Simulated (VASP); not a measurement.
Write the native input for VASP 6.6.1 that does the following.

* Task: single point
* Functional: PBE
* Dispersion: D3(BJ)
* Potentials or basis: VASP PAW PBE potentials, release 64 (Si, O)
* Cutoff: 520 eV
* k mesh: 6 × 4 × 2
* Occupations: gaussian, width 0.1 eV
* Spin: no spin polarisation
* Dipole correction: no
* Further INCAR settings: ALGO = Normal; EDIFF = 1e-07; NBANDS = 44

The structure of SiO2 lies in POSCAR:

```
SiO2
1.0
    1.3432205915     -2.3265263102      0.0000000000
   -4.0296617744     -2.3265263102      0.0000000000
    0.0000000000      0.0000000000     -9.4836162454
Si O
4 8
Direct
    1.0000000000      0.6666666667      0.2419841621
    0.5000000000      0.1666666667      0.2419841621
    0.5000000000      0.8333333333      0.7580158379
    1.0000000000      0.3333333333      0.7580158379
    0.5000000000      0.8333333333      0.1454848004
    1.0000000000      0.3333333333      0.1454848004
    0.5000000000      0.5000000000      0.3385862086
    1.0000000000      0.0000000000      0.3385862086
    1.0000000000      0.6666666667      0.8545151996
    0.5000000000      0.1666666667      0.8545151996
    0.0000000000      1.0000000000      0.6614137914
    0.5000000000      0.5000000000      0.6614137914
```

One way to write it, as run:

INCAR

```
SYSTEM = SiO2
ALGO = Normal
EDIFF = 1E-7
ENCUT = 520
GGA = PE
ISIF = 2
ISMEAR = 0
IVDW = 12
LASPH = .TRUE.
LCHARG = .FALSE.
LREAL = .FALSE.
LWAVE = .FALSE.
NBANDS = 44
NELM = 60
PREC = Accurate
SIGMA = 0.1
```

KPOINTS

```
k-points
0
G
  6 4 2
  0 0 0
```

Potentials or basis: VASP PAW PBE potentials, release 64 (Si, O).

Command:

```bash
$ cat potpaw_PBE.64/Si/POTCAR potpaw_PBE.64/O/POTCAR > POTCAR
$ mpirun -np 1 vasp_std > vasp.out
```

It gave:

```json
{
  "Pressure": "0.5 GPa",
  "Largest force": "0.020 eV/Å",
  "Band gap on the k mesh": "6.17 eV",
  "Dispersion energy per atom": "-0.181 eV"
}
```

Wall time 69 s on 1 thread of AMD EPYC 9R45 96-Core Processor (Zen 5) (shared host), peak memory 0.23 GiB.
